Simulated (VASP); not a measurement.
Set up this calculation in VASP 6.6.1, as the native input.

- Task: single point
- Functional: PBEsol
- Potentials or basis: VASP PAW PBE potentials, release 64 (Mo_sv, S)
- Cutoff: 500 eV
- k mesh: 6 × 6 × 2
- Occupations: gaussian, width 0.01 eV
- Spin: no spin polarisation
- Dipole correction: no
- Further INCAR settings: ALGO = Normal; EDIFF = 1e-06; NBANDS = 35

The structure of MoS2 lies in POSCAR:

```
MoS2
1.0
    3.1244063531      0.0000000000      0.0000000000
   -1.5622031766      2.7058152736      0.0000000000
    0.0000000000      0.0000000000     12.0001966293
Mo S
2 4
Direct
    0.3333333333      0.6666666667      0.2500000000
    0.6666666667      0.3333333333      0.7500000000
    0.3333333333      0.6666666667      0.6198823391
    0.6666666667      0.3333333333      0.1198823391
    0.3333333333      0.6666666667      0.8801176609
    0.6666666667      0.3333333333      0.3801176609
```

One way to write it, as run:

INCAR

```
SYSTEM = MoS2
ALGO     = Normal         ! electronic algorithm
EDIFF    = 1E-6           ! SCF threshold, eV
ENCUT    = 500            ! plane-wave cutoff, eV
GGA      = PS             ! functional
GGA_COMPAT= .False.      
ISIF     = 2              ! what is computed and relaxed
ISMEAR   = 0              ! smearing method
LASPH    = .True.         ! aspherical terms in the spheres
LCHARG   = .False.        ! write CHGCAR
LREAL    = .False.        ! projectors in reciprocal space
LWAVE    = .False.        ! write WAVECAR
NBANDS   = 35             ! bands
NELM     = 120            ! most SCF steps
PREC     = Accurate       ! precision mode
SIGMA    = 0.01           ! smearing width, eV
```

KPOINTS

```
k-points
0
Gamma
  6 6 2
  0 0 0
```

Potentials or basis: VASP PAW PBE potentials, release 64 (Mo_sv, S).

Run with:

```console
$ cat potpaw_PBE.64/Mo_sv/POTCAR potpaw_PBE.64/S/POTCAR > POTCAR
$ mpirun -np 1 vasp_std > vasp.out
```

Results of the run:

```yaml
Pressure: 2.0 GPa
Band_gap_on_the_k_mesh: 0.73 eV (least direct gap 1.77 eV)
```

Caveat: the PAW data sets were made with another functional, which shifts forces and pressure a little; this functional lacks dispersion, which binds layers or chains, so the pressure and a relaxed spacing across them are unreliable.

Wall time 67 s on 1 thread of Intel Xeon 8481C, on a shared host, peak memory 0.22 GiB.
